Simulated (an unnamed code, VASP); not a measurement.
## K: VASP beside the unnamed code

```
K
1.0
    -2.31962    2.31962    3.29936
     2.31962   -2.31962    3.29936
     2.31962    2.31962   -3.29936
K
1
Direct
  0.00000 0.00000 0.00000
```

Alike in both runs: functional PBEsol; k mesh 16 × 16 × 16; occupations gaussian, width 0.1 eV; no spin polarisation.

The unnamed code relaxed the structure, and its values are those at the end. VASP's run is a single point on that final structure, the one shown.

```csv
,VASP,unnamed code
version,VASP 6.6.1,unnamed code
potentials or method,"VASP PAW PBE potentials, release 64 (K_sv)","scalar-relativistic, plane waves, PAW"
plane-wave cutoff (eV),520,420
valence electrons in the cell,9,9
```

|  | VASP | unnamed code | unnamed code less VASP |
| --- | --- | --- | --- |
| gap on the k mesh at the Fermi level (eV) | none | none | - |
| pressure (GPa) | 0.0 | 0.0 | +0.01 |

VASP's potentials were made for PBE, not for PBEsol. A gap of «none» marks a metal or a gap that the smearing closes.
